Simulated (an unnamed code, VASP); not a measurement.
## BaMg3S4 in VASP and in the unnamed code

```
CELL_PARAMETERS angstrom
5.57004 0.00000 0.00000
0.00000 5.57004 0.00000
0.00000 0.00000 5.57004
ATOMIC_POSITIONS crystal
Mg 0.50000 0.00000 0.00000
Mg 0.00000 0.50000 0.00000
Mg 0.00000 0.00000 0.50000
S 0.00000 0.50000 0.50000
S 0.50000 0.00000 0.50000
S 0.50000 0.50000 0.00000
S 0.00000 0.00000 0.00000
Ba 0.50000 0.50000 0.50000
```

Alike in both runs: task single point; functional PBE; k mesh 4 × 4 × 4; no spin polarisation.

|  | VASP | unnamed code |
| --- | --- | --- |
| version | VASP 6.6.1 | unnamed code |
| potentials or method | VASP PAW PBE potentials, release 64 (Mg, S, Ba_sv) | plane waves, PAW |
| plane-wave cutoff (eV) | 520 | 420 |
| occupations | gaussian, width 0.01 eV | fixed |
| valence electrons in the cell | 40 | 64 |

The unnamed code gave:

| Quantity | Value |
| --- | --- |
| gap on the k mesh at the Fermi level (eV) | 1.26 |
| pressure (GPa) | 4.1 |

Question: What did VASP give for the same quantities?

Answer: gap on the k mesh at the Fermi level (eV): 1.19; pressure (GPa): 4.7.

VASP's potentials hold 40 valence electrons a cell and the unnamed code's 64, so a difference there can come from the potentials and not from the codes.

Spin-orbit coupling is off throughout.

Time and hardware:

|  | VASP | unnamed code |
| --- | --- | --- |
| wall time | not given | 1.6 s |
| run on | 1 core | 2 threads |
| processor | Intel Xeon Platinum 8488C (Sapphire Rapids) | Intel Xeon 6975P-C (Granite Rapids) |
| launch command | `mpirun -np 1 vasp_std > vasp.out` | `dft run input.yaml --threads 2 --pin off --max-ram 3686MiB --backend cpu --events-out ev --progress --plain --runs-dir out` |

Each time is that of a single run on a host shared with other jobs, which can slow it. A time includes anything else that the run computed. The unnamed code was a development build. These times show the scale of the cost.
